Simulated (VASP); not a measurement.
Set up this calculation in VASP 6.6.1, as the native input.

```
Task                   : relaxation of cell and atoms
Functional             : LDA
Potentials or basis    : VASP PAW LDA potentials, release 64 (Sn_d, Ge_d)
Cutoff                 : 600 eV
k mesh                 : 12 × 12 × 12
Occupations            : fermi-dirac, width 0.15 eV
Spin                   : no spin polarisation
Target pressure        : 20 GPa
Dipole correction      : no
Further INCAR settings : ALGO = Normal; EDIFF = 1e-07; IBRION = 2; EDIFFG = -0.001; NSW = 80; ISIF = 3
```

The structure of SnGe2 lies in POSCAR:

```
SnGe2
1.0
    0.0000000000      3.3099003037      3.3099003037
    3.3099003037      0.0000000000      3.3099003037
    3.3099003037      3.3099003037      0.0000000000
Sn Ge
1 2
Direct
    0.0000000000      0.0000000000      0.0000000000
    0.7500000000      0.7500000000      0.7500000000
    0.2500000000      0.2500000000      0.2500000000
```

These files were run (other wordings do the same):

INCAR

```
ALGO = Normal
EDIFF = 1E-7
EDIFFG = -0.001
ENCUT = 600
IBRION = 2
ISIF = 3
ISMEAR = -1
LASPH = T
LCHARG = F
LREAL = F
LWAVE = F
NELM = 80
NSW = 80
PREC = Accurate
PSTRESS = 200.0
SIGMA = 0.15
```

KPOINTS

```
k-points
0
Gamma
  12 12 12
```

Potentials or basis: VASP PAW LDA potentials, release 64 (Sn_d, Ge_d).

Launch:

```console
$ cat potpaw_LDA.64/Sn_d/POTCAR potpaw_LDA.64/Ge_d/POTCAR > POTCAR
$ mpirun -np 1 vasp_std > vasp.out
```

Results of the run:

```yaml
Relaxed_volume: 19.53 Å³/atom
Relaxed_cell: a = 4.360 Å, b = 4.360 Å, c = 4.360 Å, α = 60.00°, β = 60.00°, γ = 60.00°
Space_group_after_relaxing_to_0.1_Å: Fm-3m (No. 225)
Energy_change_on_relaxing_the_run_minimises_the_enthalpy: +239.1 meV/atom
Ionic_steps: 7
Pressure_after_relaxing: 20.0 GPa
Band_gap_on_the_k_mesh: zero (bands 21 and 22 overlap by 2.13 eV)
```

Caveat: the cell is relaxed towards a set pressure, so the run minimises the enthalpy, not the energy; the volume moved by over 15 % at a fixed basis, so the end points are rough; spin-orbit coupling is left out, which moves the levels of the heavy elements.

It took 23 min on 1 thread of AMD EPYC 7R13, with other jobs on the host, peak memory 0.31 GiB.
